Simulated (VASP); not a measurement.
Write the native input for VASP 6.6.1 that does the following.

```
Task                   : single point
Functional             : LDA
Potentials or basis    : VASP PAW LDA potentials, release 64 (In_d, P)
Cutoff                 : 500 eV
k mesh                 : 10 × 10 × 10
Occupations            : gaussian, width 0.02 eV
Spin                   : no spin polarisation
Dipole correction      : no
Further INCAR settings : ALGO = Normal; EDIFF = 1e-06; NBANDS = 16
```

The structure of InP lies in POSCAR:

```
InP
1.0
    0.0000000000      2.9133909250      2.9133909250
    2.9133909250      0.0000000000      2.9133909250
    2.9133909250      2.9133909250      0.0000000000
In P
1 1
Direct
    0.0000000000      0.0000000000      0.0000000000
    0.7500000000      0.7500000000      0.7500000000
```

The input as run:

INCAR

```
SYSTEM = InP
PREC = Accurate ; ENCUT = 500
EDIFF = 1E-6 ; ISMEAR = 0
SIGMA = 0.02 ; LREAL = .False.
LASPH = .True. ; NELM = 120
ALGO = Normal ; ISIF = 2
LWAVE = .False. ; LCHARG = .True.
GGA = CA ; LELF = .True.
LVHAR = .True. ; NBANDS = 16
GGA_COMPAT = .False.
```

KPOINTS

```
regular mesh
0
Gamma
  10 10 10
  0 0 0
```

Potentials or basis: VASP PAW LDA potentials, release 64 (In_d, P).

Launch:

```bash
$ cat potpaw_LDA.64/In_d/POTCAR potpaw_LDA.64/P/POTCAR > POTCAR
$ mpirun -np 1 vasp_std > vasp.out
```

It gave:

```
Pressure               : 0.0 GPa
Band gap on the k mesh : 0.61 eV
```

Caveat: semilocal functionals underestimate gaps, and a narrow one can read as zero; spin-orbit coupling is left out, which moves the levels of the heavy elements.

Wall time 25 s on 1 thread of Intel(R) Xeon(R) Processor (Emerald Rapids) (shared host), peak memory 0.17 GiB.
